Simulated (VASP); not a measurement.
BiTe, 2 atoms in the cell. It takes space group Fmmm (No. 69, orthorhombic). The conventional cell has a = 5.435 Å, b = 6.394 Å, c = 7.353 Å, α = 90.00°, β = 90.00°, γ = 90.00°. Within 3.7 Å of Bi (site symmetry mmm) lie 6 Te at 2.72 to 3.68 Å. Te (site symmetry mmm) has 6 Bi at 2.72 to 3.68 Å within 3.7 Å.  This cell differs from its parent crystal: strain -0.1500 x Voigt [1, -1, 0, 0, 0, 0].

* Program: VASP 6.6.1
* Task: single point
* Functional: PBEsol
* Potentials or basis: VASP PAW PBE potentials, release 64 (Bi_d, Te)
* Cutoff: 520 eV
* k mesh: 16 × 16 × 16
* Occupations: gaussian, width 0.15 eV
* Spin: no spin polarisation
* Dipole correction: no
* Further INCAR settings: ALGO = Normal; EDIFF = 1e-06; NBANDS = 18

Potentials or basis: VASP PAW PBE potentials, release 64 (Bi_d, Te).

Command:

```bash
$ cat potpaw_PBE.64/Bi_d/POTCAR potpaw_PBE.64/Te/POTCAR > POTCAR
$ mpirun -np 1 vasp_std > vasp.out
```

Hardware: 1 thread of Intel(R) Xeon(R) 6975P-C (Granite Rapids), on a shared host.

Question: Estimate the wall time of this run.

Answer: Wall time 3.4 min on 1 thread of Intel(R) Xeon(R) 6975P-C (Granite Rapids), on a shared host, peak memory 0.77 GiB. Counts: scf iterations 11, k points 621.
